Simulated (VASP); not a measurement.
# TiTe2: single point with PBE+D3(BJ)

The system is TiTe2, a sheet with vacuum.

```
CELL_PARAMETERS angstrom
3.68506 0.00000 0.00000
-1.84253 3.19136 0.00000
0.00000 0.00000 43.64106
ATOMIC_POSITIONS crystal
Ti 0.00000 0.00000 0.20118
Ti 0.00000 0.00000 0.34876
Te 0.66667 0.33333 0.24091
Te 0.33333 0.66667 0.16070
Te 0.33333 0.66667 0.30903
Te 0.66667 0.33333 0.38924
```

```
Program             : VASP 6.6.1
Task                : single point
Functional          : PBE
Dispersion          : D3(BJ)
Potentials or basis : VASP PAW PBE potentials, release 64 (Ti_sv, Te)
Cutoff              : 520 eV
k mesh              : 12 × 12 × 1
Occupations         : gaussian, width 0.1 eV
Spin                : no spin polarisation
```

* Largest force: 0.012 eV/Å
* Band gap on the k mesh: zero (bands 24 and 25 overlap by 0.75 eV)
* Dispersion energy per atom: -0.436 eV

Forces in eV/Å, atoms in the order of the input:
```
Ti   0.000  0.000  0.002
Ti   0.000  0.000 -0.002
Te   0.000  0.000  0.012
Te   0.000  0.000 -0.009
Te   0.000  0.000 -0.012
Te   0.000  0.000  0.009
```

Levels at points of the mesh, in eV from the Fermi level:
```
           k point  band 21  band 22  band 23  band 24  band 25  band 26  band 27  band 28
(0.00, 0.00, 0.00)     0.36     0.48     0.48     0.48     0.48     1.01     1.15     1.15
(0.50, 0.00, 0.00)    -1.70    -1.41    -0.76    -0.47    -0.27    -0.07     1.32     1.32
```

It took 23 min on 1 thread of Intel Xeon 8259CL, with other jobs on the host, peak memory 0.76 GiB.

Caveat: spin-orbit coupling is left out, which moves the levels of the heavy elements.
